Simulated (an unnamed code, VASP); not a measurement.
**Mo3W in VASP and in the unnamed code**

```
Mo W
1.0
     3.16594    0.00000    0.00000
     0.00000    3.16594    0.00000
     0.00000    0.00000    6.33650
Mo W
3 1
Direct
  0.00000 0.00000 0.75067
  0.50000 0.50000 0.00000
  0.00000 0.00000 0.24933
  0.50000 0.50000 0.50000
```

Alike in both runs: task single point; functional PBE; k mesh 14 × 14 × 8; occupations gaussian, width 0.1 eV; no spin polarisation.

```csv
,VASP,unnamed code
version,VASP 6.6.1,unnamed code
potentials or method,"VASP PAW PBE potentials, release 64 (Mo_sv, W_sv)","scalar-relativistic, plane waves, PAW"
plane-wave cutoff (eV),520,420
valence electrons in the cell,56,56
```

```csv
,VASP,unnamed code,unnamed code less VASP
gap on the k mesh at the Fermi level (eV),none,none,-
pressure (GPa),0.5,0.0,-0.51
rms of the force components (eV/Å),0.004,0.001,-0.0031
```

Atom by atom the forces differ by 0.003 eV/Å (rms over components). A gap of «none» marks a metal or a gap that the smearing closes.

Spin-orbit coupling is off throughout.

Run times:

|  | VASP | unnamed code |
| --- | --- | --- |
| wall time | not given | 46 s |
| run on | 1 core | 1 thread |
| processor | Intel Xeon Platinum 8375C (Ice Lake) | Intel Xeon 6975P-C (Granite Rapids) |
| launch command | `mpirun -np 1 vasp_std > vasp.out` | `dft run input.yaml --threads 1 --pin off --max-ram 3072MiB --backend cpu --events-out ev --progress --plain --runs-dir out` |

Each run was timed once on a host shared with other jobs, which can slow it. A run may also have computed things that aren't shown. The unnamed code was a development build. These times show the scale of the cost.
